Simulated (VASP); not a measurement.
## NiO: single point with PBE

NiO:

```
Ni O
1.0
     0.00000    2.11158    2.11158
     2.11158    0.00000    2.11158
     2.11158    2.11158    0.00000
Ni O
1 1
Cartesian
  0.0000 0.0000 0.0000
  2.1116 2.1116 2.1116
```

```
Program                : VASP 6.6.1
Task                   : single point
Functional             : PBE
Potentials or basis    : VASP PAW PBE potentials, release 64 (Ni, O)
Cutoff                 : 520 eV
k mesh                 : 14 × 14 × 14
Occupations            : gaussian, width 0.05 eV
Spin                   : collinear spin, ferromagnetic start
Starting moments       : [1.54, 0.0] μB
Dipole correction      : no
Further INCAR settings : ALGO = Fast; EDIFF = 1e-06; NBANDS = 19
```

The pressure is -1.3 GPa and the net moment is 1.78 μB per cell. The site moments are Ni +1.47; O +0.27 μB and the valence electrons inside the program's atomic spheres are Ni 8.93; O 4.96.

Levels at points of the mesh, in eV from the Fermi level:
Spin up:
| k point | band 5 | band 6 | band 7 | band 8 | band 9 | band 10 | band 11 | band 12 | band 13 | band 14 |
| --- | --- | --- | --- | --- | --- | --- | --- | --- | --- | --- |
| (0.00, 0.00, 0.00) | -2.84 | -2.84 | -2.58 | -2.58 | -2.58 | 1.37 | 17.77 | 18.69 | 18.69 | 18.69 |
| (0.50, 0.00, 0.00) | -1.94 | -1.94 | -1.42 | 0.22 | 0.22 | 5.55 | 9.67 | 13.81 | 13.81 | 20.88 |
| (0.50, 0.50, 0.00) | -3.39 | -2.79 | -2.29 | -1.64 | -1.64 | 5.93 | 10.37 | 12.10 | 16.23 | 16.23 |
Spin down:
| k point | band 4 | band 5 | band 6 | band 7 | band 8 | band 9 | band 10 | band 11 |
| --- | --- | --- | --- | --- | --- | --- | --- | --- |
| (0.00, 0.00, 0.00) | -2.32 | -1.76 | -1.76 | -1.76 | -0.52 | -0.52 | 1.72 | 17.70 |
| (0.50, 0.00, 0.00) | -4.55 | -0.92 | -0.91 | -0.56 | 2.18 | 2.18 | 5.72 | 10.19 |
| (0.50, 0.50, 0.00) | -3.63 | -2.67 | -0.74 | -0.74 | -0.11 | 0.36 | 6.39 | 10.73 |

Run time: 2.1 min on 1 thread of Oxide Virtual Turin-like Processor, with other jobs on the host, peak memory 0.15 GiB.

Caveat: a cell with one magnetic atom can't hold antiferromagnetic order, which such compounds often take; semilocal functionals often make such compounds metallic where correlation or magnetic order opens a gap, which also shifts bond lengths. With open d or f shells a metallic result of PBE can be an artefact of self-interaction; +U or a hybrid may open a gap.
